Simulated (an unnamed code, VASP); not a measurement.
**Mg2ZnTe3 in VASP and in the unnamed code**

```
CELL_PARAMETERS angstrom
-2.07815 2.07815 8.84353
2.07815 -2.07815 8.84353
2.07815 2.07815 -8.84353
ATOMIC_POSITIONS crystal
Mg 0.83389 0.83389 0.00000
Mg 0.16611 0.16611 0.00000
Te 0.66374 0.66374 0.00000
Te 0.00000 0.00000 0.00000
Te 0.33626 0.33626 0.00000
Zn 0.50000 0.50000 0.00000
```

Alike in both runs: task single point; functional PBE; k mesh 8 × 8 × 8; occupations fermi-dirac, width 0.02 eV; no spin polarisation.

```csv
,VASP,unnamed code
version,VASP 6.6.1,unnamed code
potentials or method,"VASP PAW PBE potentials, release 64 (Mg, Te, Zn)","plane waves, PAW"
plane-wave cutoff (eV),520,420
valence electrons in the cell,34,80
```

```csv
,VASP,unnamed code,unnamed code less VASP
pressure (GPa),0.8,0.8,+0.02
rms of the force components (eV/Å),0.020,0.017,-0.0029
```

The functional is the same, so the differences come from potentials, cutoffs and numerics. VASP's potentials hold 34 valence electrons a cell and the unnamed code's 80, so a difference there can come from the potentials and not from the codes.

Spin-orbit coupling is off throughout.

Time and hardware:

|  | VASP | unnamed code |
| --- | --- | --- |
| wall time | not given | 17 s |
| run on | 1 core | 2 threads |
| processor | Intel Xeon Platinum 8259CL (Skylake/Cascade Lake) | Arm Neoverse V1 |
| launch command | `mpirun -np 1 vasp_std > vasp.out` | `dft run input.yaml --threads 2 --pin off --max-ram 3686MiB --backend cpu --events-out ev --progress --plain --runs-dir out` |

Each run was timed once on a host shared with other jobs, which can slow it. A time includes anything else that the run computed. The unnamed code was a development build. These times show the scale of the cost.
